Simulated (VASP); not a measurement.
# H10SO4 in VASP: notebook, part 2 of 3

VASP 6.6.1.

### 3 Single point, PBE+D3(BJ)

File INCAR:

```
SYSTEM = H10SO4
PREC = Accurate
ENCUT = 520
EDIFF = 1E-6
ISMEAR = -1
SIGMA = 0.05
LREAL = .False.
LASPH = .True.
NELM = 120
ALGO = Normal
ISIF = 2
LWAVE = .False.
LCHARG = .False.
GGA = PE
IVDW = 12
NBANDS = 33
GGA_COMPAT = .False.
```

File KPOINTS:

```
regular mesh
0
Gamma
  1 1 1
  0 0 0
```

File POSCAR:

```
H10SO4
1.0
    6.1622400000      0.0000000000      0.0000000000
    0.0000000000      6.1622400000      0.0000000000
    0.0000000000      0.0000000000      6.1622400000
O H S
4 10 1
Direct
    0.7807063665      0.2009171989      0.4758983746
    0.7004271174      0.8309965207      0.7525510204
    0.5512118970      0.1980286389      1.0225340136
    0.4168614010      0.4499500182      0.4679467207
    0.7477475723      0.0863160150      0.5821259802
    0.6748844576      0.3249792283      0.5078834969
    0.6533987641      0.9229111492      0.8741139586
    0.5506276938      0.7958956483      0.6988692424
    0.5774848107      0.1909532897      1.1741509581
    0.6641902944      0.3028931038      0.9824187309
    0.3149666355      0.5057901023      0.5822882588
    0.3143012930      0.3590415174      0.3791478423
   -0.0492028873      0.6159610791      0.8149309342
    0.0137936854      0.3396979021      0.7004920289
    0.1023816015      0.4612121566      0.8696837514
```

Potentials or basis: VASP PAW PBE potentials, release 64 (O, H, S).

Started as:

```
$ cat potpaw_PBE.64/O/POTCAR potpaw_PBE.64/H/POTCAR potpaw_PBE.64/S/POTCAR > POTCAR
$ mpirun -np 1 vasp_gam > vasp.out
```

OUTCAR:

```text
SYSTEM = H10SO4
   PREC = Accurate
   ENCUT = 520
   EDIFF = 1E-6
   ISMEAR = -1
   LREAL = .False.
   LASPH = .True.
   NELM = 120
   ISIF = 2
   GGA = PE
   IVDW = 12
 IVDW          = 12

 ion  position               nearest neighbor table
   1  0.781  0.201  0.476-   5 0.98   6 1.02
   2  0.700  0.831  0.753-   7 0.98   8 1.00
   3  0.551  0.198  0.023-   9 0.95  10 0.98
   4  0.417  0.450  0.468-  11 1.00  12 1.01
   5  0.748  0.086  0.582-   1 0.98
   6  0.675  0.325  0.508-   1 1.02
   7  0.653  0.923  0.874-   2 0.98
   8  0.551  0.796  0.699-   2 1.00
   9  0.577  0.191  0.174-   3 0.95
  10  0.664  0.303  0.982-   3 0.98
  11  0.315  0.506  0.582-   4 1.00
  12  0.314  0.359  0.379-   4 1.01
  13  0.951  0.616  0.815-  15 1.38
  14  0.014  0.340  0.700-  15 1.39
  15  0.102  0.461  0.870-  13 1.38  14 1.39

  LATTYP: Found a simple cubic cell.
 ALAT       =     6.1622400000

  Lattice vectors:

 A1 = (   6.1622400000,   0.0000000000,   0.0000000000)
 A2 = (   0.0000000000,   6.1622400000,   0.0000000000)
 A3 = (   0.0000000000,   0.0000000000,   6.1622400000)

Analysis of symmetry for initial positions (statically):
=====================================================================
 Subroutine PRICEL returns:
 Original cell was already a primitive cell.

 Routine SETGRP: Setting up the symmetry group for a
 simple cubic supercell.

 Subroutine GETGRP returns: Found  1 space group operations
 (whereof  1 operations were pure point group operations)
 out of a pool of 48 trial point group operations.

The static configuration has the point symmetry C_1 .

Analysis of symmetry for dynamics (positions and initial velocities):
=====================================================================
 Subroutine PRICEL returns:
 Original cell was already a primitive cell.

 Routine SETGRP: Setting up the symmetry group for a
 simple cubic supercell.

 Subroutine GETGRP returns: Found  1 space group operations
 (whereof  1 operations were pure point group operations)
 out of a pool of 48 trial point group operations.

The dynamic configuration has the point symmetry C_1 .

 Subroutine INISYM returns: Found  1 space group operations
 (whereof  1 operations are pure point group operations),
 and found     1 'primitive' translations

----------------------------------------------------------------------------------------

                                     Primitive cell

  volume of cell :     234.0000

  direct lattice vectors                    reciprocal lattice vectors
     6.162240000  0.000000000  0.000000000     0.162278652  0.000000000  0.000000000
     0.000000000  6.162240000  0.000000000     0.000000000  0.162278652  0.000000000
     0.000000000  0.000000000  6.162240000     0.000000000  0.000000000  0.162278652

  length of vectors
     6.162240000  6.162240000  6.162240000     0.162278652  0.162278652  0.162278652

  position of ions in fractional coordinates (direct lattice)
     0.780706366  0.200917199  0.475898375
[... 55 lines left out ...]
 ===========================================

 Found      1 irreducible k-points:

 Following reciprocal coordinates:
            Coordinates               Weight
  0.000000  0.000000  0.000000      1.000000
   k-points           NKPTS =      1   k-points in BZ     NKDIM =      1   number of bands    NBANDS=     33
   number of dos      NEDOS =    301   number of ions     NIONS =     15
   total plane-waves  NPLWV = 110592
   dimension x,y,z NGX =    48 NGY =   48 NGZ =   48
   dimension x,y,z NGXF=    96 NGYF=   96 NGZF=   96
   ions per type =               4  10   1
   NGX,Y,Z   is equivalent  to a cutoff of  12.95, 12.95, 12.95 a.u.
   NGXF,Y,Z  is equivalent  to a cutoff of  25.90, 25.90, 25.90 a.u.
 SYSTEM =  H10SO4
   PREC   = accura    normal or accurate (medium, high low for compatibility)
   ISTART =      0    job   : 0-new  1-cont  2-samecut
   ICHARG =      2    charge: 1-file 2-atom 10-const
   ISPIN  =      1    spin polarized calculation?
   LNONCOLLINEAR =      F non collinear calculations
   LSORBIT =      F    spin-orbit coupling
   LASPH  =      T    aspherical Exc in radial PAW
   ENCUT  =  520.0 eV  38.22 Ry    6.18 a.u.  11.46 11.46 11.46*2*pi/ulx,y,z
   NELM   =    120;   NELMIN=  2; NELMDL= -5     # of ELM steps
   EDIFF  = 0.1E-05   stopping-criterion for ELM
   LREAL  =      F    real-space projection
[... 7 lines left out ...]
   TEBEG  =    0.0;   TEEND  =   0.0 temperature during run
   PSTRESS=    0.0 pullay stress
   NELECT =      40.0000    total number of electrons
   NUPDOWN=      -1.0000    fix difference up-down
   EMIN   =  10.00;   EMAX   =-10.00  energy-range for DOS
   EFERMI =   0.00;   METHOD = LEGACY
   ISMEAR =    -1;   SIGMA  =   0.05  broadening in eV -4-tet -1-fermi 0-gaus
   EFERMI_NEDOS =   21; number of points for ismear=-14 and -15
   IALGO  =     38    algorithm
   IMIX   =      4    mixing-type and parameters
     AMIX     =   0.40;   BMIX     =  1.00
     AMIX_MAG =   1.60;   BMIX_MAG =  1.00
  volume/ion in A,a.u.               =      15.60       105.27
  Fermi-wavevector in a.u.,A,eV,Ry     =   0.908565  1.716940 11.231489  0.825491
  Thomas-Fermi vector in A             =   2.032507
   LORBIT       =      0    0 simple, 1 ext, 2 COOP (PROOUT), +10 PAW based schemes
   GGA     = PE    functional components
   LHFCALC =     F    Hartree Fock is set to
   AEXX    =    0.0000 exact exchange contribution
   IVDW    =    12    specifies the selected vdW correction
   LEPSILON=     F    determine dielectric tensor
   LRPA    =     F    only Hartree local field effects (RPA)
 non-spin polarized calculation
  energy-cutoff  :      520.00
  volume of cell :      234.00
 maximum number of plane-waves:      3178
 NGX is ok and might be reduce to    48
   NGX = 23   NGY = 23   NGZ = 23

 number of electron      40.0000014 magnetization

 Free energy of the ion-electron system (eV)
  ---------------------------------------------------
  ext. energy  EPLUGINS =         0.00000000
  ---------------------------------------------------
  free energy    TOTEN  =       -69.19436630 eV

  energy without entropy =      -69.19436630  energy(sigma->0) =      -69.19436630

 E-fermi :  -2.5892     XC(G=0):  -5.5842

 val. band max:       -3.7971973130   @ k =   0.0000   0.0000   0.0000
 cond. band min:       0.2744539216   @ k =   0.0000   0.0000   0.0000
 fundamental gap:      4.0716512346
 Fermi energy:        -2.5891806302

 k-point     1 :       0.0000    0.0000    0.0000
  band No.  band energies     occupation
      1     -23.1846      2.00000
      2     -22.9470      2.00000
      3     -22.7177      2.00000
      4     -21.8752      2.00000
      5     -15.6862      2.00000
      6     -10.5790      2.00000
[... 24 lines left out ...]
     31       6.3069      0.00000
     32       6.6006      0.00000
 [bands above 32 left out]

------------------------ aborting loop because EDIFF is reached ----------------------------------------

 Edisp (eV)   -0.45251

 E8    (eV) :    -0.1046

  FORCE on cell =-STRESS in cart. coord.  units (eV):
  Direction    XX          YY          ZZ          XY          YZ          ZX
  --------------------------------------------------------------------------------------
  -------------------------------------------------------------------------------------
  Total      -3.63402    -1.73977     0.49871    -0.22860    -0.89763    -1.29238
  in kB     -24.88181   -11.91206     3.41463    -1.56517    -6.14599    -8.84881
  external pressure =      -11.13 kB  Pullay stress =        0.00 kB

 VOLUME and BASIS-vectors are now :
 -----------------------------------------------------------------------------
  energy-cutoff  :      520.00
  volume of cell :      234.00
      direct lattice vectors                 reciprocal lattice vectors
     6.162240000  0.000000000  0.000000000     0.162278652  0.000000000  0.000000000
     0.000000000  6.162240000  0.000000000     0.000000000  0.162278652  0.000000000
     0.000000000  0.000000000  6.162240000     0.000000000  0.000000000  0.162278652

 POSITION                                       TOTAL-FORCE (eV/Angst)
 -----------------------------------------------------------------------------------
      4.81090      1.23810      2.93260        -0.466932      1.234157      0.249433
      4.31620      5.12080      4.63740        -1.782786     -0.019959     -0.325866
      3.39670      1.22030      0.13886         0.176767      0.209989     -1.338624
      2.56880      2.77270      2.88360        -1.488731     -0.232237     -0.421113
      4.60780      0.53190      3.58720        -0.009734     -0.117607     -0.109217
      4.15880      2.00260      3.12970         0.619331     -1.300494     -0.302869
      4.02640      5.68720      5.38650         0.388990      0.436832      0.494488
      3.39310      4.90450      4.30660         1.280395     -0.185758     -0.055987
      3.55860      1.17670      1.07316         0.289230     -0.416518      1.674327
      4.09290      1.86650      6.05390        -0.135571     -0.082363     -0.272091
      1.94090      3.11680      3.58820         0.502919     -0.344504     -0.134881
      1.93680      2.21250      2.33640         0.963290      0.769610      0.538294
      5.85904      3.79570      5.02180         0.268320     -0.103695      0.311086
      0.08500      2.09330      4.31660         0.260624      0.079334      0.492197
      0.63090      2.84210      5.35920        -0.866112      0.073211     -0.799179
 -----------------------------------------------------------------------------------
    total drift:                               -0.000125     -0.000246     -0.000180

  FREE ENERGIE OF THE ION-ELECTRON SYSTEM (eV)
  ---------------------------------------------------
  free  energy   TOTEN  =       -69.6468788664 eV

  energy  without entropy=      -69.6468788663  energy(sigma->0) =      -69.64687887
```

Run time: 26 s. Hardware: 1 thread of Intel Xeon 8259CL, shared host; peak memory 0.31 GiB.

What came out:

```
Free energy                : -69.6469 eV
Pressure                   : -1.1 GPa
Largest force              : 1.812 eV/Å
Dispersion energy per atom : -0.030 eV
```

Forces in eV/Å, atoms in the order of the input:
```
O   -0.467  1.234  0.249
O   -1.783 -0.020 -0.326
O    0.177  0.210 -1.339
O   -1.489 -0.232 -0.421
H   -0.010 -0.118 -0.109
H    0.619 -1.300 -0.303
H    0.389  0.437  0.494
H    1.280 -0.186 -0.056
H    0.289 -0.417  1.674
H   -0.136 -0.082 -0.272
H    0.503 -0.345 -0.135
H    0.963  0.770  0.538
H    0.268 -0.104  0.311
H    0.261  0.079  0.492
S   -0.866  0.073 -0.799
```

Levels at points of the mesh, in eV from the Fermi level:
```tsv
k point	band 17	band 18	band 19	band 20	band 21	band 22	band 23	band 24
(0.00, 0.00, 0.00)	-2.39	-2.20	-1.70	-1.21	2.86	4.90	5.84	6.00
```

Caveat: the k points lie up to 1.02 Å⁻¹ apart, too coarse for converged energies, forces and pressures.

[end of part 2 of 3]
